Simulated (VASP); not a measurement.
A run of VASP 6.6.1 is set up as follows.

INCAR

```
SYSTEM = Si2N
PREC = Accurate
ENCUT = 520
EDIFF = 1E-6
ISMEAR = 0
SIGMA = 0.1
LREAL = .False.
LASPH = .True.
NELM = 200
ALGO = Normal
ISIF = 2
LWAVE = .False.
LCHARG = .True.
ISPIN = 2
MAGMOM = 0 0 1
LORBIT = 11
LDIPOL = .True.
IDIPOL = 3
DIPOL = 0.5 0.5 0.311
GGA = PE
LELF = .True.
LVHAR = .True.
LVACPOTAV = .True.
NBANDS = 18
GGA_COMPAT = .False.
NELMDL = -8
```

Contents of KPOINTS:

```
Automatic mesh
0
Gamma
  6 6 1
  0 0 0
```

Contents of POSCAR:

```
Si2N
1.0
    3.8933611122     -0.0000002597      0.0000000000
   -1.9466803312      3.3717497591      0.0000000000
    0.0000000000      0.0000000000     24.2066194000
Si N
2 1
Direct
    0.3333333333      0.6666666667      0.3196158548
    0.6666666667      0.3333333333      0.3196158548
    0.0000000000      0.0000000000      0.2944655769
```

Potentials or basis: VASP PAW PBE potentials, release 64 (Si, N).

Launch:

```sh
$ cat potpaw_PBE.64/Si/POTCAR potpaw_PBE.64/N/POTCAR > POTCAR
$ mpirun -np 1 vasp_std > vasp.out
```

Q: Predict the site moments.

A: Si +0.02; N +0.05 μB.

Q: Predict the net moment.

A: 0.17 μB per cell.

Forces in eV/Å, atoms in the order of the input:
```
Si   0.000  0.000 -0.007
Si   0.000  0.000 -0.007
N    0.000  0.000  0.014
```

Caveat: a moment this small can come from the mesh or the smearing.

Timing: the PBE single point behind this (3 atoms in its input) took 3.6 min (wall time) on one MPI rank of Intel Xeon 8481C. The host was shared with other jobs.
